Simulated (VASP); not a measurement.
Mn, 2 atoms in the cell. The structure is cubic, space group Fd-3m (No. 227). The conventional cell has a = 4.878 Å, b = 4.878 Å, c = 4.878 Å, α = 90.00°, β = 90.00°, γ = 90.00°. Within 2.8 Å of Mn (site symmetry -43m) lie 4 Mn at 2.11 Å. This isn't the form of Mn at room conditions, which is a 58-atom cubic cell.

| Property | Result |
| --- | --- |
| Program | VASP 6.6.1 |
| Task | single point |
| Functional | BLYP |
| Potentials or basis | VASP PAW PBE potentials, release 64 (Mn_pv) |
| Cutoff | 520 eV |
| k mesh | 12 × 12 × 12 |
| Occupations | fermi-dirac, width 0.05 eV |
| Spin | collinear spin, antiferromagnetic start |
| Starting moments | [-1.53, 1.53] μB |
| Dipole correction | no |
| Further INCAR settings | ALGO = Normal; EDIFF = 1e-06; NBANDS = 24 |

Potentials or basis: VASP PAW PBE potentials, release 64 (Mn_pv).

The run is started by

```bash
$ cat potpaw_PBE.64/Mn_pv/POTCAR > POTCAR
$ mpirun -np 1 vasp_std > vasp.out
```

Hardware: 1 thread of Intel(R) Xeon(R) 6975P-C (Granite Rapids), on a shared host.

Task: Estimate the wall time of this run.

Result: Wall time 70 s on 1 thread of Intel(R) Xeon(R) 6975P-C (Granite Rapids) (shared host), peak memory 0.22 GiB. Counts: scf iterations 13, k points 72.
